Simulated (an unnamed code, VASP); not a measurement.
# One calculation of Al, two programs

```
CELL_PARAMETERS angstrom
2.82708 0.01414 0.01414
-1.40130 2.44125 0.00517
0.04593 0.04593 9.18599
ATOMIC_POSITIONS crystal
Al 0.00000 0.00000 0.00000
Al 0.33333 0.66667 0.25000
Al 0.00000 0.00000 0.50000
Al 0.66667 0.33333 0.75000
```

Alike in both runs: task single point; functional LDA; k mesh 14 × 14 × 4; occupations fermi-dirac, width 0.05 eV; no spin polarisation.

|  | VASP | unnamed code |
| --- | --- | --- |
| version | VASP 6.6.1 | unnamed code |
| potentials or method | VASP PAW LDA potentials, release 64 (Al), cutoff 520 eV | plane waves, PAW |
| valence electrons in the cell | 12 | 12 |

```tsv
	VASP	unnamed code	unnamed code less VASP
pressure (GPa)	-0.2	-0.2	-0.08
traceless stress, the component that is largest in VASP (GPa)	0.95	0.94	-0.007
```

LDA's correlation is that of Perdew and Zunger in VASP and of Perdew and Wang (1992) in the unnamed code.
